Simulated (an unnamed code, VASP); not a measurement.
## MoSe: VASP beside the unnamed code

```
CELL_PARAMETERS angstrom
3.39050 0.00000 0.00000
-1.69525 2.93626 0.00000
0.00000 0.00000 6.57450
ATOMIC_POSITIONS crystal
Mo 0.00000 0.00000 0.00000
Mo 0.00000 0.00000 0.50000
Se 0.33333 0.66667 0.25000
Se 0.66667 0.33333 0.75000
```

Alike in both runs: functional PBEsol; k mesh 6 × 6 × 4; occupations gaussian, width 0.1 eV; collinear spin.

The unnamed code relaxed the structure, and its values are those at the end. VASP's run is a single point on that final structure, the one shown.

|  | VASP | unnamed code |
| --- | --- | --- |
| version | VASP 6.6.1 | unnamed code |
| potentials or method | VASP PAW PBE potentials, release 64 (Mo_sv, Se) | scalar-relativistic, plane waves, PAW |
| plane-wave cutoff (eV) | 520 | 420 |
| valence electrons in the cell | 40 | 60 |

```csv
,VASP,unnamed code,unnamed code less VASP
gap on the k mesh at the Fermi level (eV),none,none,-
pressure (GPa),0.6,0.2,-0.43
net moment per atom (μB),0.00,0.00,0.000
```

VASP's potentials were made for PBE, not for PBEsol. A gap of «none» marks a metal or a gap that the smearing closes. With one functional, cell and mesh, what is left measures potentials, basis and numerics. VASP's potentials hold 40 valence electrons a cell and the unnamed code's 60, so a difference there can come from the potentials and not from the codes. The unnamed code's warnings: seeded moment not kept.

Time and hardware:

- unnamed code: 107 s of wall time on 1 thread of an AMD EPYC (Zen 3), started by `dft run input.yaml --threads 1 --pin off --max-ram 2560MiB --backend cpu --events-out ev --progress --plain --runs-dir out`.

Each time is that of a single run on a host shared with other jobs, which can slow it. The unnamed code's time covers its whole relaxation, of 8 steps. The unnamed code was a development build.
